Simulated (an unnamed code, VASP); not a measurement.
## PbC in VASP and in the unnamed code

INCAR

```
SYSTEM = PbC
PREC     = Accurate       ! precision mode
ENCUT    = 600            ! plane-wave cutoff, eV
EDIFF    = 1E-6           ! SCF threshold, eV
ISMEAR   = 0              ! smearing method
SIGMA    = 0.2            ! smearing width, eV
LREAL    = .FALSE.        ! projectors in reciprocal space
LASPH    = .TRUE.         ! aspherical terms in the spheres
NELM     = 80             ! most SCF steps
ALGO     = Normal         ! electronic algorithm
ISIF     = 3              ! what is computed and relaxed
LWAVE    = .FALSE.        ! write WAVECAR
LCHARG   = .FALSE.        ! write CHGCAR
GGA      = PE             ! functional
IBRION   = 2              ! ionic algorithm
NSW      = 36             ! ionic steps
EDIFFG   = -0.08          ! ionic threshold
```

Contents of KPOINTS:

```
Automatic mesh
0
G
  6 6 4
  0 0 0
```

Contents of POSCAR:

```
PbC
1.0
    2.0892326200     -2.1899529900      0.0000000000
    2.0892326200      2.1899529900      0.0000000000
    0.0000000000      0.0000000000      5.8743846500
Pb C
1 1
Direct
    0.5000000000      0.5000000000      0.0000000000
    0.0000000000      0.0000000000      0.5000000000
```

Input for the unnamed code:

```yaml
crystal:
  lattice:
    - [2.08923262, -2.18995299, 0.0]
    - [2.08923262, 2.18995299, 0.0]
    - [0.0, 0.0, 5.87438465]
  atoms:
    - { symbol: Pb, position: [0.5, 0.5, 0.0] }
    - { symbol: C, position: [0.0, 0.0, 0.5] }
basis:
  ecutwfc: 420
kpoints:
  mp_grid: { grid: [6, 6, 4] }
hamiltonian:
  xc: pbe
scf:
  occupations: { method: gaussian, width: 0.2 }
  lower_state_search: "off"
output:
  forces: true
  stress: true
  eigenvalues: true
relax:
  adjacent_minimum: "off"
  f_tol: 0.08
  max_steps: 16
  cell: { stress_tol: 0.8 }
```

Alike in both runs: task relaxation of cell and atoms; functional PBE; k mesh 6 × 6 × 4; occupations gaussian, width 0.2 eV; no spin polarisation.

|  | VASP | unnamed code |
| --- | --- | --- |
| version | VASP 6.6.1 | unnamed code |
| potentials or method | VASP PAW PBE potentials, release 64 (Pb_d, C), cutoff 600 eV | scalar-relativistic, plane waves, PAW |
| valence electrons in the cell | 18 | 18 |

VASP gave:

```
gap on the k mesh at the Fermi level, each at its own relaxed structure (eV) : none
relaxed volume (Å³/atom)                                                     : 17.46
relaxed cell length with the largest relative difference (Å)                 : 3.113
```

Task: Which values does the unnamed code return?

Result: gap on the k mesh at the Fermi level, each at its own relaxed structure (eV): none; relaxed volume (Å³/atom): 17.44; relaxed cell length with the largest relative difference (Å): 3.144.

A gap of «none» marks a metal or a gap that the smearing closes.

Spin-orbit coupling is off throughout. Noted on VASP's run: the volume moved by over 15 %.

Run times:

- unnamed code: 64 s of wall time on 1 thread of an Intel Xeon at 2.5 GHz (Skylake/Cascade Lake), started by `dft run input.yaml --threads 1 --pin off --max-ram 2560MiB --backend cpu --events-out ev --progress --plain --runs-dir out`.

Each time is that of a single run on a host shared with other jobs, which can slow it. The unnamed code's time covers its whole relaxation, of 12 steps. The unnamed code was a development build. These times show the scale of the cost.
